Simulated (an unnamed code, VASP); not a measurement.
LaNb2 in VASP and in the unnamed code

Contents of INCAR:

```
PREC     = Accurate       # precision mode
ENCUT    = 520            # plane-wave cutoff, eV
EDIFF    = 1E-6           # SCF threshold, eV
ISMEAR   = -1             # smearing method
SIGMA    = 0.05           # smearing width, eV
LREAL    = False          # projectors in reciprocal space
LASPH    = True           # aspherical terms in the spheres
NELM     = 60             # most SCF steps
ALGO     = Normal         # electronic algorithm
ISIF     = 2              # what is computed and relaxed
LWAVE    = False          # write WAVECAR
LCHARG   = True           # write CHGCAR
GGA      = PS             # functional
LELF     = True           # ELF
LVHAR    = True         
NBANDS   = 46             # bands
```

The input KPOINTS:

```
Automatic mesh
0
Gamma
  7 7 7
```

File POSCAR:

```
LaNb2
1.0
    0.0000000000      4.0480639725      4.0480639725
    4.0480639725      0.0000000000      4.0480639725
    4.0480639725      4.0480639725      0.0000000000
La Nb
2 4
Direct
    0.1250000000      0.1250000000      0.1250000000
   -0.1250000000     -0.1250000000     -0.1250000000
    0.5000000000      0.5000000000      0.5000000000
    0.5000000000      0.5000000000      0.0000000000
    0.5000000000      0.0000000000      0.5000000000
    0.0000000000      0.5000000000      0.5000000000
```

Input for the unnamed code:

```yaml
crystal:
  lattice:
    - [0.0, 4.0480639725, 4.0480639725]
    - [4.0480639725, 0.0, 4.0480639725]
    - [4.0480639725, 4.0480639725, 0.0]
  atoms:
    - { symbol: La, position: [0.125, 0.125, 0.125] }
    - { symbol: La, position: [-0.125, -0.125, -0.125] }
    - { symbol: Nb, position: [0.5, 0.5, 0.5] }
    - { symbol: Nb, position: [0.5, 0.5, 0.0] }
    - { symbol: Nb, position: [0.5, 0.0, 0.5] }
    - { symbol: Nb, position: [0.0, 0.5, 0.5] }
kpoints:
  mp_grid: { grid: [7, 7, 7] }
  band_path:
    path:
      - [0.0, 0.0, 0.0]
      - [0.5, 0.0, 0.5]
      - [0.625, 0.25, 0.625]
      - [0.375, 0.375, 0.75]
      - [0.0, 0.0, 0.0]
      - [0.5, 0.5, 0.5]
      - [0.5, 0.25, 0.75]
      - [0.5, 0.0, 0.5]
    npoints: 14
scf:
  occupations: { method: fermi_dirac, width: 0.05 }
hamiltonian:
  xc: pbesol
  pseudopotentials: { kind: all_electron, lapw: { basis_error: 0.001 } }
output:
  forces: true
  stress: true
  eigenvalues: true
  populations: true
  dos: { projected: true, de: 0.2, e_range: [-14, 8] }
```

Alike in both runs: task single point; functional PBEsol; k mesh 7 × 7 × 7; occupations fermi-dirac, width 0.05 eV; no spin polarisation.

|  | VASP | unnamed code |
| --- | --- | --- |
| version | VASP 6.6.1 | unnamed code |
| potentials or method | VASP PAW PBE potentials, release 64 (La, Nb_sv), cutoff 520 eV | all-electron LAPW, scalar-relativistic |

|  | VASP | unnamed code | unnamed code less VASP |
| --- | --- | --- | --- |
| pressure (GPa) | -0.1 | 0.0 | +0.15 |

VASP's potentials were made for PBE, not for PBEsol. The unnamed code ran all-electron here, and VASP with PAW potentials.

Neither program's run includes spin-orbit coupling.

Time and hardware:

|  | VASP | unnamed code |
| --- | --- | --- |
| wall time | not given | 48 s |
| run on | 1 core | 2 threads |
| processor | Intel Xeon 6975P-C (Granite Rapids) | Intel Xeon Platinum 8488C (Sapphire Rapids) |
| launch command | `mpirun -np 1 vasp_std > vasp.out` | `dft run input.yaml --threads 2 --pin off --max-ram 5120MiB --backend cpu --events-out ev --progress --plain --runs-dir out` |

Each time is that of a single run on a shared host, so it is rough. A run may also have computed things that aren't shown. The unnamed code was a development build. These times show the scale of the cost.
